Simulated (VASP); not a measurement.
# ZrS (Fm-3m) in VASP: a series of runs

ZrS is run at these levels: BLYP+D3(BJ), LDA, PBEsol; tasks: single point, relaxation of cell and atoms.

Program: VASP 6.6.1. These are calculated values, not measurements. Logs are shortened: lines on timing, memory, paths and dates and some standing lists are left out, and cuts for length are marked.

## (1) The cell of the first run

Symmetry: Fm-3m, No. 225, cubic system. The conventional cell has a = 5.181 Å, b = 5.181 Å, c = 5.181 Å, α = 90.00°, β = 90.00°, γ = 90.00°. Zr (site symmetry m-3m) has 6 S at 2.59 Å within 3.4 Å. S (site symmetry m-3m) has 6 Zr at 2.59 Å within 3.4 Å.

## (2) Single point, BLYP+D3(BJ)

The input, INCAR:

```
PREC = Accurate
ENCUT = 500
EDIFF = 1E-6
ISMEAR = -1
SIGMA = 0.1
LREAL = F
LASPH = T
NELM = 120
ALGO = Normal
ISIF = 2
LWAVE = F
LCHARG = F
GGA = B5
ALDAX = 1.0
AGGAX = 1.0
AGGAC = 1.0
ALDAC = 0.0
IVDW = 12
VDW_S6 = 1.0
VDW_S8 = 2.6996
VDW_A1 = 0.4298
VDW_A2 = 4.2359
NBANDS = 16
GGA_COMPAT = F
```

The input, KPOINTS:

```
Automatic mesh
0
Gamma
  13 13 13
```

The input, POSCAR:

```
ZrS
1.0
    0.0000000000      2.5905651938      2.5905651938
    2.5905651938      0.0000000000      2.5905651938
    2.5905651938      2.5905651938      0.0000000000
Zr S
1 1
Direct
    0.0000000000      0.0000000000      0.0000000000
    0.5000000000      0.5000000000      0.5000000000
```

Potentials or basis: VASP PAW PBE potentials, release 64 (Zr_sv, S).

The run is started by

```sh
$ cat potpaw_PBE.64/Zr_sv/POTCAR potpaw_PBE.64/S/POTCAR > POTCAR
$ mpirun -np 1 vasp_std > vasp.out
```

OUTCAR:

```text
PREC = Accurate
   ENCUT = 500
   EDIFF = 1E-6
   ISMEAR = -1
   LREAL = F
   LASPH = T
   NELM = 120
   ISIF = 2
   GGA = B5
   IVDW = 12
 IVDW          = 12

 ion  position               nearest neighbor table
   1  0.000  0.000  0.000-   2 2.59   2 2.59   2 2.59   2 2.59   2 2.59   2 2.59
   2  0.500  0.500  0.500-   1 2.59   1 2.59   1 2.59   1 2.59   1 2.59   1 2.59

  LATTYP: Found a face centered cubic cell.
 ALAT       =     5.1811303876

  Lattice vectors:

 A1 = (   0.0000000000,   2.5905651938,   2.5905651938)
 A2 = (   2.5905651938,   0.0000000000,   2.5905651938)
 A3 = (   2.5905651938,   2.5905651938,   0.0000000000)

Analysis of symmetry for initial positions (statically):
=====================================================================
 Subroutine PRICEL returns:
 Original cell was already a primitive cell.

 Routine SETGRP: Setting up the symmetry group for a
 face centered cubic supercell.

 Subroutine GETGRP returns: Found 48 space group operations
 (whereof 48 operations were pure point group operations)
 out of a pool of 48 trial point group operations.

The static configuration has the point symmetry O_h .

Analysis of symmetry for dynamics (positions and initial velocities):
=====================================================================
 Subroutine PRICEL returns:
 Original cell was already a primitive cell.

 Routine SETGRP: Setting up the symmetry group for a
 face centered cubic supercell.

 Subroutine GETGRP returns: Found 48 space group operations
 (whereof 48 operations were pure point group operations)
 out of a pool of 48 trial point group operations.

The dynamic configuration has the point symmetry O_h .

 Subroutine INISYM returns: Found 48 space group operations
 (whereof 48 operations are pure point group operations),
 and found     1 'primitive' translations

----------------------------------------------------------------------------------------

                                     Primitive cell

  volume of cell :      34.7707

  direct lattice vectors                    reciprocal lattice vectors
     0.000000000  2.590565194  2.590565194    -0.193008075  0.193008075  0.193008075
     2.590565194  0.000000000  2.590565194     0.193008075 -0.193008075  0.193008075
     2.590565194  2.590565194  0.000000000     0.193008075  0.193008075 -0.193008075

  length of vectors
     3.663612431  3.663612431  3.663612431     0.334299791  0.334299791  0.334299791

  position of ions in fractional coordinates (direct lattice)
     0.000000000  0.000000000  0.000000000
     0.500000000  0.500000000  0.500000000

  ion indices of the primitive-cell ions
   primitive index   ion index
                 1           1
                 2           2

----------------------------------------------------------------------------------------

 KPOINTS: Automatic mesh

Automatic generation of k-mesh.
 Grid dimensions read from file:
 generate k-points for:   13   13   13

 Generating k-lattice:

  Cartesian coordinates                     Fractional coordinates (reciprocal lattice)
    -0.014846775  0.014846775  0.014846775     0.076923077  0.000000000  0.000000000
     0.014846775 -0.014846775  0.014846775     0.000000000  0.076923077  0.000000000
     0.014846775  0.014846775 -0.014846775     0.000000000  0.000000000  0.076923077

  Length of vectors
     0.025715369  0.025715369  0.025715369

  Shift w.r.t. Gamma in fractional coordinates (k-lattice)
     0.000000000  0.000000000  0.000000000

 Subroutine IBZKPT returns following result:
 ===========================================

 Found     84 irreducible k-points:

 Following reciprocal coordinates:
            Coordinates               Weight
  0.000000  0.000000  0.000000      1.000000
  0.076923  0.000000  0.000000      8.000000
  0.153846  0.000000  0.000000      8.000000
  0.230769  0.000000  0.000000      8.000000
  0.307692  0.000000  0.000000      8.000000
  0.384615  0.000000  0.000000      8.000000
[... 16 lines left out ...]
  0.384615  0.153846  0.000000     24.000000
  0.461538  0.153846  0.000000     24.000000
 [... further k-points ...]
   k-points           NKPTS =     84   k-points in BZ     NKDIM =     84   number of bands    NBANDS=     16
   number of dos      NEDOS =    301   number of ions     NIONS =      2
   total plane-waves  NPLWV =  21952
   dimension x,y,z NGX =    28 NGY =   28 NGZ =   28
   dimension x,y,z NGXF=    56 NGYF=   56 NGZF=   56
   ions per type =               1   1
   NGX,Y,Z   is equivalent  to a cutoff of  12.71, 12.71, 12.71 a.u.
   NGXF,Y,Z  is equivalent  to a cutoff of  25.41, 25.41, 25.41 a.u.
 SYSTEM =  unknown system
   PREC   = accura    normal or accurate (medium, high low for compatibility)
   ISTART =      0    job   : 0-new  1-cont  2-samecut
   ICHARG =      2    charge: 1-file 2-atom 10-const
   ISPIN  =      1    spin polarized calculation?
   LNONCOLLINEAR =      F non collinear calculations
   LSORBIT =      F    spin-orbit coupling
   LASPH  =      T    aspherical Exc in radial PAW
   ENCUT  =  500.0 eV  36.75 Ry    6.06 a.u.   6.68  6.68  6.68*2*pi/ulx,y,z
   NELM   =    120;   NELMIN=  2; NELMDL= -5     # of ELM steps
   EDIFF  = 0.1E-05   stopping-criterion for ELM
   LREAL  =      F    real-space projection
   EDIFFG = 0.1E-04   stopping-criterion for IOM
   NSW    =      0    number of steps for IOM
   IBRION =     -1    ionic relax: 0-MD 1-quasi-New 2-CG
   NFREE  =      0    steps in history (QN), initial steepest desc. (CG)
   ISIF   =      2    stress and relaxation
   ISYM   =      2    0-nonsym 1-usesym 2-fastsym
   POTIM  = 0.5000    time-step for ionic-motion
   TEBEG  =    0.0;   TEEND  =   0.0 temperature during run
   PSTRESS=    0.0 pullay stress
   NELECT =      18.0000    total number of electrons
   NUPDOWN=      -1.0000    fix difference up-down
   EMIN   =  10.00;   EMAX   =-10.00  energy-range for DOS
   EFERMI =   0.00;   METHOD = LEGACY
   ISMEAR =    -1;   SIGMA  =   0.10  broadening in eV -4-tet -1-fermi 0-gaus
   EFERMI_NEDOS =   21; number of points for ismear=-14 and -15
   IALGO  =     38    algorithm
   IMIX   =      4    mixing-type and parameters
     AMIX     =   0.40;   BMIX     =  1.00
     AMIX_MAG =   1.60;   BMIX_MAG =  1.00
  volume/ion in A,a.u.               =      17.39       117.32
  Fermi-wavevector in a.u.,A,eV,Ry     =   1.314502  2.484048 23.509706  1.727915
  Thomas-Fermi vector in A             =   2.444750
   LORBIT       =      0    0 simple, 1 ext, 2 COOP (PROOUT), +10 PAW based schemes
   GGA     = B5    functional components
   LHFCALC =     F    Hartree Fock is set to
   AEXX    =    0.0000 exact exchange contribution
   IVDW    =    12    specifies the selected vdW correction
   LEPSILON=     F    determine dielectric tensor
   LRPA    =     F    only Hartree local field effects (RPA)
 non-spin polarized calculation
  energy-cutoff  :      500.00
  volume of cell :       34.77
 maximum number of plane-waves:       903
   NGX = 13   NGY = 13   NGZ = 13

 number of electron      17.9999999 magnetization

 Free energy of the ion-electron system (eV)
  ---------------------------------------------------
  ext. energy  EPLUGINS =         0.00000000
  ---------------------------------------------------
  free energy    TOTEN  =       -13.55203704 eV

  energy without entropy =      -13.51233041  energy(sigma->0) =      -13.53218372

 E-fermi :  11.7386     XC(G=0): -10.8463

 val. band max:       11.7374611992   @ k =  -0.2308   0.3077   0.0769
 cond. band min:      11.7934065272   @ k =   0.0769   0.0769   0.0000
 fundamental gap:      0.0559453279
 Fermi energy:        11.7386149674

 k-point     1 :       0.0000    0.0000    0.0000
  band No.  band energies     occupation
      1     -38.1545      2.00000
      2     -16.2122      2.00000
      3     -16.2122      2.00000
      4     -16.2122      2.00000
      5      -4.2990      2.00000
      6       8.1135      2.00000
[... 8 lines left out ...]
     15      19.4036      0.00000
     16      24.3380      0.00000

 k-point     2 :       0.0769    0.0000    0.0000
  band No.  band energies     occupation
      1     -38.1527      2.00000
      2     -16.2361      2.00000
      3     -16.2141      2.00000
      4     -16.2141      2.00000
      5      -4.2197      2.00000
      6       7.6664      2.00000
[... 8 lines left out ...]
     15      19.6522      0.00000
     16      23.8378      0.00000

 k-point     3 :       0.1538    0.0000    0.0000
  band No.  band energies     occupation
      1     -38.1477      2.00000
      2     -16.3016      2.00000
      3     -16.2196      2.00000
      4     -16.2196      2.00000
      5      -3.9945      2.00000
      6       6.7282      2.00000
[... 8 lines left out ...]
     15      20.1893      0.00000
     16      22.9716      0.00000

 k-point     4 :       0.2308    0.0000    0.0000
  band No.  band energies     occupation
      1     -38.1406      2.00000
      2     -16.3921      2.00000
      3     -16.2273      2.00000
      4     -16.2273      2.00000
      5      -3.6592      2.00000
      6       5.7063      2.00000
[... 8 lines left out ...]
     15      20.2245      0.00000
     16      21.8574      0.00000
[... 324 lines left out ...]
 k-point    22 :       0.3077    0.1538    0.0000
  band No.  band energies     occupation
      1     -38.1336      2.00000
      2     -16.4263      2.00000
      3     -16.2612      2.00000
      4     -16.2561      2.00000
      5      -3.4644      2.00000
      6       4.9901      2.00000
[... 8 lines left out ...]
     15      20.0171      0.00000
     16      20.6857      0.00000

 k-point    23 :       0.3846    0.1538    0.0000
  band No.  band energies     occupation
      1     -38.1271      2.00000
      2     -16.4983      2.00000
      3     -16.2696      2.00000
      4     -16.2673      2.00000
      5      -3.1774      2.00000
      6       4.5624      2.00000
[... 8 lines left out ...]
     15      19.2046      0.00000
     16      19.8562      0.00000

 k-point    24 :       0.4615    0.1538    0.0000
  band No.  band energies     occupation
      1     -38.1223      2.00000
      2     -16.5506      2.00000
      3     -16.2849      2.00000
      4     -16.2677      2.00000
      5      -2.9393      2.00000
      6       4.2125      2.00000
[... 8 lines left out ...]
     15      18.2314      0.00000
     16      19.3922      0.00000

 [... further k-points ...]

------------------------ aborting loop because EDIFF is reached ----------------------------------------

 Edisp (eV)   -2.39830

 E8    (eV) :    -1.7895

  FORCE on cell =-STRESS in cart. coord.  units (eV):
  Direction    XX          YY          ZZ          XY          YZ          ZX
  --------------------------------------------------------------------------------------
  -------------------------------------------------------------------------------------
  Total       0.04481     0.04481     0.04481     0.00000     0.00000    -0.00000
  in kB       2.06456     2.06456     2.06456     0.00000     0.00000    -0.00000
  external pressure =        2.06 kB  Pullay stress =        0.00 kB

 VOLUME and BASIS-vectors are now :
 -----------------------------------------------------------------------------
  energy-cutoff  :      500.00
  volume of cell :       34.77
      direct lattice vectors                 reciprocal lattice vectors
     0.000000000  2.590565194  2.590565194    -0.193008075  0.193008075  0.193008075
     2.590565194  0.000000000  2.590565194     0.193008075 -0.193008075  0.193008075
     2.590565194  2.590565194  0.000000000     0.193008075  0.193008075 -0.193008075

 POSITION                                       TOTAL-FORCE (eV/Angst)
 -----------------------------------------------------------------------------------
      0.00000      0.00000      0.00000         0.000000     -0.000000     -0.000000
      2.59057      2.59057      2.59057        -0.000000      0.000000      0.000000
 -----------------------------------------------------------------------------------
    total drift:                                0.000000      0.000000      0.000000

  FREE ENERGIE OF THE ION-ELECTRON SYSTEM (eV)
  ---------------------------------------------------
  free  energy   TOTEN  =       -15.9503329490 eV

  energy  without entropy=      -15.9106263205  energy(sigma->0) =      -15.93047963
```

It took 59 s on 1 thread of Intel Xeon 8481C, shared host; peak memory 0.19 GiB.

Results:

```yaml
Free_energy: -15.9503 eV
Pressure: 0.2 GPa
Band_gap_on_the_k_mesh: zero (bands 9 and 10 overlap by 2.82 eV)
Dispersion_energy_per_atom: -1.199 eV
```

Levels at points of the mesh, in eV from the Fermi level:
| k point | band 5 | band 6 | band 7 | band 8 | band 9 | band 10 | band 11 | band 12 | band 13 | band 14 |
| --- | --- | --- | --- | --- | --- | --- | --- | --- | --- | --- |
| (0.00, 0.00, 0.00) | -16.04 | -3.63 | -3.63 | -3.63 | -1.41 | -1.41 | -1.41 | -0.72 | -0.72 | 2.43 |

Caveat: the dispersion term is far too large for a dense solid, which distorts pressure and volume; the PAW data sets were made with another functional, which shifts forces and pressure a little.

## (3) Single point, LDA

This run uses another cell than the first one, of 16.92 Å³/atom.

The input, INCAR:

```
SYSTEM = ZrS
  PREC = Accurate
  ENCUT = 500
  EDIFF = 1E-6
  ISMEAR = -1
  SIGMA = 0.1
  LREAL = .FALSE.
  LASPH = .TRUE.
  NELM = 120
  ALGO = Normal
  ISIF = 2
  LWAVE = .FALSE.
  LCHARG = .TRUE.
  GGA = CA
  LELF = .TRUE.
  LVHAR = .TRUE.
  NBANDS = 16
  GGA_COMPAT = .FALSE.
```

The input, KPOINTS:

```
Automatic mesh
0
G
  13 13 13
  0 0 0
```

The input, POSCAR:

```
ZrS
1.0
    0.0000000000      2.5671238787      2.5671238787
    2.5671238787      0.0000000000      2.5671238787
    2.5671238787      2.5671238787      0.0000000000
Zr S
1 1
Direct
    0.0000000000      0.0000000000      0.0000000000
    0.5000000000      0.5000000000      0.5000000000
```

Potentials or basis: VASP PAW LDA potentials, release 64 (Zr_sv, S).

The run is started by

```sh
$ cat potpaw_LDA.64/Zr_sv/POTCAR potpaw_LDA.64/S/POTCAR > POTCAR
$ mpirun -np 1 vasp_std > vasp.out
```

Wall time 28 s (1 thread of Intel Xeon 8481C, shared host); peak memory 0.17 GiB.

It converged, with:

```
Free energy            : -17.1847 eV
Pressure               : 0.3 GPa
Band gap on the k mesh : zero (bands 9 and 10 overlap by 2.99 eV)
```

Levels at points of the mesh, in eV from the Fermi level:
```
           k point  band 6  band 7  band 8  band 9  band 10  band 11  band 12  band 13
(0.00, 0.00, 0.00)   -3.47   -3.47   -3.47   -1.50    -1.50    -1.50    -0.76    -0.76
```

## (4) Single point, PBEsol

This run uses another cell than the first one, of 17.24 Å³/atom.

The input, INCAR:

```
  PREC = Accurate
  ENCUT = 500
  EDIFF = 1E-6
  ISMEAR = -1
  SIGMA = 0.1
  LREAL = F
  LASPH = T
  NELM = 120
  ALGO = Normal
  ISIF = 2
  LWAVE = F
  LCHARG = T
  GGA = PS
  LELF = T
  LVHAR = T
  NBANDS = 16
  GGA_COMPAT = F
```

The input, KPOINTS:

```
Automatic mesh
0
Gamma
  13 13 13
```

The input, POSCAR:

```
ZrS
1.0
    0.0000000000      2.5834087391      2.5834087391
    2.5834087391      0.0000000000      2.5834087391
    2.5834087391      2.5834087391      0.0000000000
Zr S
1 1
Direct
    0.0000000000      0.0000000000      0.0000000000
    0.5000000000      0.5000000000      0.5000000000
```

Potentials or basis: VASP PAW PBE potentials, release 64 (Zr_sv, S).

The run is started by

```sh
$ cat potpaw_PBE.64/Zr_sv/POTCAR potpaw_PBE.64/S/POTCAR > POTCAR
$ mpirun -np 1 vasp_std > vasp.out
```

OUTCAR:

```text
PREC = Accurate
   ENCUT = 500
   EDIFF = 1E-6
   ISMEAR = -1
   LREAL = F
   LASPH = T
   NELM = 120
   ISIF = 2
   GGA = PS

 ion  position               nearest neighbor table
   1  0.000  0.000  0.000-   2 2.58   2 2.58   2 2.58   2 2.58   2 2.58   2 2.58
   2  0.500  0.500  0.500-   1 2.58   1 2.58   1 2.58   1 2.58   1 2.58   1 2.58

  LATTYP: Found a face centered cubic cell.
 ALAT       =     5.1668174782

  Lattice vectors:

 A1 = (   0.0000000000,   2.5834087391,   2.5834087391)
 A2 = (   2.5834087391,   0.0000000000,   2.5834087391)
 A3 = (   2.5834087391,   2.5834087391,   0.0000000000)

Analysis of symmetry for initial positions (statically):
=====================================================================
 Subroutine PRICEL returns:
 Original cell was already a primitive cell.

 Routine SETGRP: Setting up the symmetry group for a
 face centered cubic supercell.

 Subroutine GETGRP returns: Found 48 space group operations
 (whereof 48 operations were pure point group operations)
 out of a pool of 48 trial point group operations.

The static configuration has the point symmetry O_h .
[... 158 lines left out ...]
  energy without entropy =      -16.49768977  energy(sigma->0) =      -16.51664203

 E-fermi :  11.1897     XC(G=0): -11.6919

 val. band max:       11.1678797683   @ k =   0.1538   0.1538   0.0000
 cond. band min:      11.1985404918   @ k =  -0.2308   0.3077   0.0769
 fundamental gap:      0.0306607235
 Fermi energy:        11.1896639592

 k-point     1 :       0.0000    0.0000    0.0000
  band No.  band energies     occupation
      1     -38.5730      2.00000
      2     -16.5722      2.00000
      3     -16.5722      2.00000
      4     -16.5722      2.00000
      5      -4.8310      2.00000
      6       7.6868      2.00000
[... 433 lines left out ...]
      3     -16.6505      2.00000
      4     -16.6318      2.00000
      5      -3.3738      2.00000
      6       3.5633      2.00000
[... 8 lines left out ...]
     15      17.6512      0.00000
     16      18.8061      0.00000

 [... further k-points ...]

------------------------ aborting loop because EDIFF is reached ----------------------------------------

  FORCE on cell =-STRESS in cart. coord.  units (eV):
  Direction    XX          YY          ZZ          XY          YZ          ZX
  --------------------------------------------------------------------------------------
  -------------------------------------------------------------------------------------
  Total        0.0517086      0.0517086      0.0517086      0.0000000      0.0000000      0.0000000
  in kB        2.4025044      2.4025044      2.4025044      0.0000000      0.0000000      0.0000000
  external PRESSURE =       2.4025044 kB  Pullay stress =       0.0000000 kB

 VOLUME and BASIS-vectors are now :
 -----------------------------------------------------------------------------
  energy-cutoff  :      500.00
  volume of cell :       34.48
      direct lattice vectors                 reciprocal lattice vectors
     0.000000000  2.583408739  2.583408739    -0.193542738  0.193542738  0.193542738
     2.583408739  0.000000000  2.583408739     0.193542738 -0.193542738  0.193542738
     2.583408739  2.583408739  0.000000000     0.193542738  0.193542738 -0.193542738

 POSITION                                       TOTAL-FORCE (eV/Angst)
 -----------------------------------------------------------------------------------
      0.00000      0.00000      0.00000         0.000000     -0.000000      0.000000
      2.58341      2.58341      2.58341        -0.000000      0.000000     -0.000000
 -----------------------------------------------------------------------------------
    total drift:                                0.000000      0.000000      0.000000

  FREE ENERGIE OF THE ION-ELECTRON SYSTEM (eV)
  ---------------------------------------------------
  free  energy   TOTEN  =       -16.5355942844 eV

  energy  without entropy=      -16.4976897677  energy(sigma->0) =      -16.51664203
```

stdout:

```text
POSCAR found type information on POSCAR ZrS
 POSCAR found :  2 types and       2 ions
 scaLAPACK will be used
 -----------------------------------------------------------------------------
|                                                                             |
|                                                                             |
|     You enforced a specific xc type in the INCAR file but a different       |
|     I HOPE YOU KNOW WHAT YOU ARE DOING!                                     |
|                                                                             |
 -----------------------------------------------------------------------------

 LDA part: xc-table for (Slater+PW92), standard interpolation
 POSCAR, INCAR and KPOINTS ok, starting setup
 FFT: planning ... GRIDC
 FFT: planning ... GRID_SOFT
 FFT: planning ... GRID
 WAVECAR not read
 entering main loop
```

It took 44 s on 1 thread of Intel Xeon 8481C, shared host; peak memory 0.18 GiB.

What came out:

* Free energy: -16.5356 eV
* Pressure: 0.2 GPa
* Band gap on the k mesh: zero (bands 9 and 10 overlap by 2.88 eV)

Caveat: the PAW data sets were made with another functional, which shifts forces and pressure a little.

(Continued in part 2 of 2.)

The gap in the log of VASP goes by the Fermi energy; the results here count the filled bands.